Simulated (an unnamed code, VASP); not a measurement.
# Ge in VASP and in the unnamed code

```
CELL_PARAMETERS angstrom
3.99697 0.00000 0.00000
-1.99848 3.40955 0.00000
0.00000 0.00000 6.59637
ATOMIC_POSITIONS crystal
Ge 0.66667 0.33333 0.06291
Ge 0.33333 0.66667 0.56291
Ge 0.66667 0.33333 0.43709
Ge 0.33333 0.66667 0.93709
```

Change from the starting cell: strain -0.0150 x Voigt [0, 1, 0, 0, 0, 0], atoms carried along.

Alike in both runs: task single point; functional PBEsol; k mesh 12 × 12 × 8; occupations gaussian, width 0.15 eV; no spin polarisation.

|  | VASP | unnamed code |
| --- | --- | --- |
| version | VASP 6.6.1 | unnamed code |
| potentials or method | VASP PAW PBE potentials, release 64 (Ge_d) | scalar-relativistic, plane waves, PAW |
| plane-wave cutoff (eV) | 520 | 420 |
| valence electrons in the cell | 56 | 56 |

VASP gave:

* gap on the k mesh at the Fermi level (eV): none
* pressure (GPa): 1.0
* traceless stress, the component that is largest in VASP (GPa): 1.56
* rms of the force components (eV/Å): 0.083

Question: Estimate the unnamed code's values.

Answer: gap on the k mesh at the Fermi level (eV): none; pressure (GPa): 1.1; traceless stress, the component that is largest in VASP (GPa): 1.55; rms of the force components (eV/Å): 0.084.

VASP's potentials were made for PBE, not for PBEsol. Atom by atom the forces differ by 0.001 eV/Å (rms over components). A gap of «none» marks a metal or a gap that the smearing closes. The functional is the same, so the differences come from potentials, cutoffs and numerics.

How long it took:

|  | VASP | unnamed code |
| --- | --- | --- |
| wall time | not given | 21 s |
| run on | 1 core | 1 thread |
| processor | Intel Xeon Platinum 8488C (Sapphire Rapids) | Intel Xeon Platinum 8488C (Sapphire Rapids) |
| launch command | `mpirun -np 1 vasp_std > vasp.out` | `dft run input.yaml --threads 1 --pin off --max-ram 2560MiB --backend cpu --events-out ev --progress --plain --runs-dir out` |

Each time is that of a single run on a host shared with other jobs, which can slow it. A time includes anything else that the run computed. The unnamed code was a development build. These times show the scale of the cost.
